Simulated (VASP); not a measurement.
Write the native input for VASP 6.6.1 that does the following.

| Item | Value |
| --- | --- |
| Task | single point |
| Functional | PBE |
| Potentials or basis | VASP PAW PBE potentials, release 64 (Sn_d, Te, As) |
| Cutoff | 500 eV |
| k mesh | 3 × 4 × 4 |
| Occupations | gaussian, width 0.2 eV |
| Spin | no spin polarisation |
| Dipole correction | no |
| Further INCAR settings | ALGO = Normal; EDIFF = 1e-06; NBANDS = 30 |

The structure of Sn2TeAs2 lies in POSCAR:

```
Sn2TeAs2
1.0
    8.6053692965      0.0000000000      0.0000000000
    0.0000000000      2.8956123442      2.8953802492
    0.0000000000     -2.8956123442      2.8953802492
Sn Te As
2 1 2
Direct
    0.1935192646      0.2443353144      0.2443353144
    0.8064807354      0.2443353144      0.2443353144
    0.5000000000      1.0441259424      1.0441259424
    0.1417721388      0.7489290694      0.7489290694
    0.8582278612      0.7489290694      0.7489290694
```

The cell was generated, and may not be a known phase.

One way to write it, as run:

INCAR

```
PREC     = Accurate       # precision mode
ENCUT    = 500            # plane-wave cutoff, eV
EDIFF    = 1E-6           # SCF threshold, eV
ISMEAR   = 0              # smearing method
SIGMA    = 0.2            # smearing width, eV
LREAL    = F              # projectors in reciprocal space
LASPH    = T              # aspherical terms in the spheres
NELM     = 120            # most SCF steps
ALGO     = Normal         # electronic algorithm
ISIF     = 2              # what is computed and relaxed
LWAVE    = F              # write WAVECAR
LCHARG   = F              # write CHGCAR
GGA      = PE             # functional
NBANDS   = 30             # bands
GGA_COMPAT= F
```

KPOINTS

```
regular mesh
0
Gamma
  3 4 4
```

Potentials or basis: VASP PAW PBE potentials, release 64 (Sn_d, Te, As).

Launch:

```bash
$ cat potpaw_PBE.64/Sn_d/POTCAR potpaw_PBE.64/Te/POTCAR potpaw_PBE.64/As/POTCAR > POTCAR
$ mpirun -np 1 vasp_std > vasp.out
```

It gave:

```
Pressure               : 0.1 GPa
Largest force          : 0.006 eV/Å
Band gap on the k mesh : zero (bands 22 and 23 overlap by 2.08 eV)
```

Caveat: the k points lie up to 0.38 Å⁻¹ apart, too coarse for converged energies and pressures of a metal; spin-orbit coupling is left out, which moves the levels of the heavy elements.

Run time: 64 s on 1 thread of Intel Xeon 8481C, with other jobs on the host, peak memory 0.25 GiB.
